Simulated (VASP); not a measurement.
# BeRe (P6_3mc) in VASP: settings compared

Aim: see how the results for BeRe move with the level of theory and the settings. Levels: PBE, revPBE+D3(BJ). Tasks: single point.

All numbers are computed with VASP 6.6.1; they aren't measurements. Logs are shortened: lines on timing, memory, paths and dates and some standing lists are left out, and cuts for length are marked.

## 1. The cell of the first run

The structure is hexagonal, space group P6_3mc (No. 186). Conventional cell: a = 3.000 Å, b = 3.000 Å, c = 4.872 Å, α = 90.00°, β = 90.00°, γ = 120.00°. Be (site symmetry 3m) has 4 Re at 1.83 to 1.84 Å within 2.4 Å. Within 2.4 Å of Re (site symmetry 3m) lie 4 Be at 1.83 to 1.84 Å.

## 2. Single point, PBE

INCAR reads:

```
SYSTEM = BeRe
PREC = Accurate
ENCUT = 600
EDIFF = 1E-6
ISMEAR = 1
SIGMA = 0.05
LREAL = .False.
LASPH = .True.
NELM = 120
ALGO = Normal
ISIF = 2
LWAVE = .False.
LCHARG = .True.
GGA = PE
LELF = .True.
LVHAR = .True.
NBANDS = 17
GGA_COMPAT = .False.
```

KPOINTS reads:

```
Automatic mesh
0
Gamma
  7 7 4
  0 0 0
```

POSCAR reads:

```
BeRe
1.0
    1.5000718200      2.5981995900      0.0000000000
   -1.5000718200      2.5981995900      0.0000000000
    0.0000000000      0.0000000000      4.8722069100
Be Re
2 2
Direct
    0.3333300000      0.3333400000      0.0000000000
    0.6666600000      0.6666700000      0.5000000000
    0.3333300000      0.3333400000      0.3773000000
    0.6666600000      0.6666700000      0.8773000000
```

Potentials or basis: VASP PAW PBE potentials, release 64 (Be, Re).

On the command line:

```bash
$ cat potpaw_PBE.64/Be/POTCAR potpaw_PBE.64/Re/POTCAR > POTCAR
$ mpirun -np 1 vasp_std > vasp.out
```

OUTCAR:

```text
SYSTEM = BeRe
   PREC = Accurate
   ENCUT = 600
   EDIFF = 1E-6
   ISMEAR = 1
   LREAL = .False.
   LASPH = .True.
   NELM = 120
   ISIF = 2
   GGA = PE

 ion  position               nearest neighbor table
   1  0.333  0.333  0.000-   4 1.83   4 1.83   4 1.83   3 1.84
   2  0.667  0.667  0.500-   3 1.83   3 1.83   3 1.83   4 1.84
   3  0.333  0.333  0.377-   2 1.83   2 1.83   2 1.83   1 1.84   4 2.99   4 2.99   4 2.99   4 2.99
                             4 2.99   4 2.99
   4  0.667  0.667  0.877-   1 1.83   1 1.83   1 1.83   2 1.84   3 2.99   3 2.99   3 2.99   3 2.99
                             3 2.99   3 2.99

  LATTYP: Found a hexagonal cell.
 ALAT       =     3.0001427590
 C/A-ratio  =     1.6239916902

  Lattice vectors:

 A1 = (   1.5000718200,  -2.5981995900,   0.0000000000)
 A2 = (   1.5000718200,   2.5981995900,   0.0000000000)
 A3 = (   0.0000000000,   0.0000000000,   4.8722069100)

Analysis of symmetry for initial positions (statically):
=====================================================================
 Subroutine PRICEL returns:
 Original cell was already a primitive cell.

 Routine SETGRP: Setting up the symmetry group for a
 hexagonal supercell.

 Subroutine GETGRP returns: Found  4 space group operations
 (whereof  1 operations were pure point group operations)
 out of a pool of 24 trial point group operations.

The static configuration has the point symmetry C_1 .
 The point group associated with its full space group is C_2v.

Analysis of symmetry for dynamics (positions and initial velocities):
=====================================================================
 Subroutine PRICEL returns:
 Original cell was already a primitive cell.

 Routine SETGRP: Setting up the symmetry group for a
 hexagonal supercell.

 Subroutine GETGRP returns: Found  4 space group operations
 (whereof  1 operations were pure point group operations)
 out of a pool of 24 trial point group operations.

The dynamic configuration has the point symmetry C_1 .
 The point group associated with its full space group is C_2v.

 Subroutine INISYM returns: Found  4 space group operations
 (whereof  1 operations are pure point group operations),
 and found     1 'primitive' translations

----------------------------------------------------------------------------------------

                                     Primitive cell

  volume of cell :      37.9787

  direct lattice vectors                    reciprocal lattice vectors
     1.500071820  2.598199590  0.000000000     0.333317374  0.192440951  0.000000000
    -1.500071820  2.598199590  0.000000000    -0.333317374  0.192440951  0.000000000
[... 94 lines left out ...]
   NFREE  =      0    steps in history (QN), initial steepest desc. (CG)
   ISIF   =      2    stress and relaxation
   ISYM   =      2    0-nonsym 1-usesym 2-fastsym
   POTIM  = 0.5000    time-step for ionic-motion
   TEBEG  =    0.0;   TEEND  =   0.0 temperature during run
   PSTRESS=    0.0 pullay stress
   NELECT =      18.0000    total number of electrons
   NUPDOWN=      -1.0000    fix difference up-down
   EMIN   =  10.00;   EMAX   =-10.00  energy-range for DOS
   EFERMI =   0.00;   METHOD = LEGACY
   ISMEAR =     1;   SIGMA  =   0.05  broadening in eV -4-tet -1-fermi 0-gaus
   EFERMI_NEDOS =   21; number of points for ismear=-14 and -15
   IALGO  =     38    algorithm
   IMIX   =      4    mixing-type and parameters
     AMIX     =   0.40;   BMIX     =  1.00
     AMIX_MAG =   1.60;   BMIX_MAG =  1.00
  volume/ion in A,a.u.               =       9.49        64.07
  Fermi-wavevector in a.u.,A,eV,Ry     =   1.276396  2.412039 22.166445  1.629188
  Thomas-Fermi vector in A             =   2.409055
   LORBIT       =      0    0 simple, 1 ext, 2 COOP (PROOUT), +10 PAW based schemes
   GGA     = PE    functional components
   LHFCALC =     F    Hartree Fock is set to
   AEXX    =    0.0000 exact exchange contribution
   IVDW    =     0    specifies the selected vdW correction
   LEPSILON=     F    determine dielectric tensor
   LRPA    =     F    only Hartree local field effects (RPA)
 non-spin polarized calculation
 Methfessel and Paxton  Order N= 1 SIGMA  =   0.05
  energy-cutoff  :      600.00
  volume of cell :       37.98
 maximum number of plane-waves:      1284
   NGX = 11   NGY = 11   NGZ = 19

 number of electron      17.9999999 magnetization

 Free energy of the ion-electron system (eV)
  ---------------------------------------------------
  ext. energy  EPLUGINS =         0.00000000
  ---------------------------------------------------
  free energy    TOTEN  =       -17.96199842 eV

  energy without entropy =      -17.96190496  energy(sigma->0) =      -17.96196726

 E-fermi :   9.0473     XC(G=0): -13.2921

 val. band max:        8.9834722744   @ k =   0.2857   0.1429   0.5000
 cond. band min:       9.0671261208   @ k =  -0.4286   0.2857   0.5000
 fundamental gap:      0.0836538464
 Fermi energy:         9.0472650971

 k-point     1 :       0.0000    0.0000    0.0000
  band No.  band energies     occupation
      1      -1.5047      2.00000
      2       1.6674      2.00000
      3       4.2858      2.00000
      4       4.2920      2.00000
      5       4.2920      2.00000
      6       5.1081      2.00000
[... 457 lines left out ...]
      4       4.0602      2.00000
      5       4.6624      2.00000
      6       5.1713      2.00000
[... 9 lines left out ...]
     16      20.4778      0.00000
     17      21.5232      0.00000

 [... further k-points ...]

------------------------ aborting loop because EDIFF is reached ----------------------------------------

  FORCE on cell =-STRESS in cart. coord.  units (eV):
  Direction    XX          YY          ZZ          XY          YZ          ZX
  --------------------------------------------------------------------------------------
  -------------------------------------------------------------------------------------
  Total       36.0705435     36.0734582     32.3307068      0.0000000      0.0000000      0.0000000
  in kB     1521.6787874   1521.8017489   1363.9093274      0.0000000      0.0000000      0.0000000
  external PRESSURE =    1469.1299546 kB  Pullay stress =       0.0000000 kB

 VOLUME and BASIS-vectors are now :
 -----------------------------------------------------------------------------
  energy-cutoff  :      600.00
  volume of cell :       37.98
      direct lattice vectors                 reciprocal lattice vectors
     1.500071820  2.598199590  0.000000000     0.333317374  0.192440951  0.000000000
    -1.500071820  2.598199590  0.000000000    -0.333317374  0.192440951  0.000000000
     0.000000000  0.000000000  4.872206910     0.000000000  0.000000000  0.205245799

 POSITION                                       TOTAL-FORCE (eV/Angst)
 -----------------------------------------------------------------------------------
     -0.00002      1.73214      0.00000         0.000000     -0.000581     -0.343220
     -0.00002      3.46426      2.43610         0.000000      0.000581     -0.343220
     -0.00002      1.73214      1.83828         0.000000     -0.000697      0.343220
     -0.00002      3.46426      4.27439         0.000000      0.000697      0.343220
 -----------------------------------------------------------------------------------
    total drift:                               -0.000000     -0.000000      0.000761

  FREE ENERGIE OF THE ION-ELECTRON SYSTEM (eV)
  ---------------------------------------------------
  free  energy   TOTEN  =       -17.9619984151 eV

  energy  without entropy=      -17.9619049628  energy(sigma->0) =      -17.96196726
```

OSZICAR:

```text
N       E                     dE             d eps       ncg     rms          rms(c)
DAV:   1     0.589937928182E+02    0.58994E+02   -0.92704E+03  3180   0.139E+03
DAV:   2    -0.181826796930E+02   -0.77176E+02   -0.69098E+02  2777   0.328E+02
DAV:   3    -0.217904364207E+02   -0.36078E+01   -0.31552E+01  2482   0.152E+02
DAV:   4    -0.218996517979E+02   -0.10922E+00   -0.10797E+00  2746   0.209E+01
DAV:   5    -0.219021089761E+02   -0.24572E-02   -0.24542E-02  2736   0.209E+00    0.656E+01
DAV:   6    -0.184166484630E+02    0.34855E+01   -0.54341E+00  3264   0.455E+01    0.228E+01
DAV:   7    -0.179921919436E+02    0.42446E+00   -0.91950E-01  3248   0.147E+01    0.462E+00
DAV:   8    -0.179633887261E+02    0.28803E-01   -0.37072E-02  2886   0.428E+00    0.157E+00
DAV:   9    -0.179625833297E+02    0.80540E-03   -0.37670E-03  3040   0.120E+00    0.204E-01
DAV:  10    -0.179620028293E+02    0.58050E-03   -0.77038E-04  2806   0.321E-01    0.280E-02
DAV:  11    -0.179620017264E+02    0.11028E-05   -0.21081E-05  2574   0.608E-02    0.891E-03
DAV:  12    -0.179619983737E+02    0.33527E-05   -0.65776E-07  1400   0.391E-02    0.568E-03
DAV:  13    -0.179619984151E+02   -0.41340E-07   -0.38370E-07  1204   0.790E-03
   1 F= -.17961998E+02 E0= -.17961967E+02  d E =-.934523E-04
```

Run time: 30 s. Hardware: 1 thread of Intel Xeon 8481C, shared host; peak memory 0.18 GiB.

What came out:

```yaml
Free_energy: -17.9620 eV
Pressure: 146.9 GPa
Largest_force: 0.343 eV/Å
Band_gap_on_the_k_mesh: zero (bands 9 and 10 overlap by 2.98 eV)
```

Forces on the atoms (eV/Å):
```
Be   0.000 -0.001 -0.343
Be   0.000  0.001 -0.343
Re   0.000 -0.001  0.343
Re   0.000  0.001  0.343
```

Stress tensor (GPa, compression positive):
```
152.17   0.00   0.00
  0.00 152.18   0.00
  0.00   0.00 136.39
```

Caveat: the stress differs along the axes, from 136 to 152 GPa; spin-orbit coupling is left out, which moves the levels of the heavy elements.

## 3. Single point, revPBE+D3(BJ)

INCAR reads:

```
SYSTEM = BeRe
ALGO = Normal ; EDIFF = 1E-6
ENCUT = 600 ; GGA = RE
GGA_COMPAT = .FALSE. ; ISIF = 2
ISMEAR = -1 ; IVDW = 12
LASPH = .TRUE. ; LCHARG = .FALSE.
LREAL = .FALSE. ; LWAVE = .FALSE.
NBANDS = 17 ; NELM = 120
PREC = Accurate ; SIGMA = 0.1
```

KPOINTS reads:

```
k-points
0
G
  7 7 4
  0 0 0
```

POSCAR is that of step 2.

Potentials or basis: VASP PAW PBE potentials, release 64 (Be, Re).

On the command line:

```bash
$ cat potpaw_PBE.64/Be/POTCAR potpaw_PBE.64/Re/POTCAR > POTCAR
$ mpirun -np 1 vasp_std > vasp.out
```

It used 29 s of CPU time on 1 thread of Intel(R) Xeon(R) Processor (Emerald Rapids), on a shared host.

It converged, with:

| Property | Result |
| --- | --- |
| Free energy | -20.9747 eV |
| Pressure | 130.7 GPa |
| Largest force | 0.291 eV/Å |
| Band gap on the k mesh | zero (bands 9 and 10 overlap by 2.98 eV) |
| Dispersion energy per atom | -1.160 eV |

Forces in eV/Å, atoms in the order of the input:
```
Be   0.000 -0.001 -0.291
Be   0.000  0.001 -0.291
Re   0.000 -0.001  0.291
Re   0.000  0.001  0.291
```

Stress tensor (GPa, compression positive):
```
136.06   0.00   0.00
  0.00 136.07   0.00
  0.00   0.00 119.87
```

Levels at points of the mesh, in eV from the Fermi level:
```csv
k point,band 6,band 7,band 8,band 9,band 10,band 11,band 12,band 13
"(0.00, 0.00, 0.00)",-3.88,-3.88,-2.74,-1.64,-1.64,1.18,1.18,4.14
"(0.00, 0.00, 0.50)",-4.56,-4.56,-4.56,0.20,0.20,0.20,0.20,10.05
```

Caveat: three body term missing; the stress differs along the axes, from 120 to 136 GPa; the dispersion term is far too large for a dense solid, which distorts pressure and volume; the PAW data sets were made with another functional, which shifts forces and pressure a little; spin-orbit coupling is left out, which moves the levels of the heavy elements.

The gap in the log of VASP goes by the Fermi energy; the results here count the filled bands.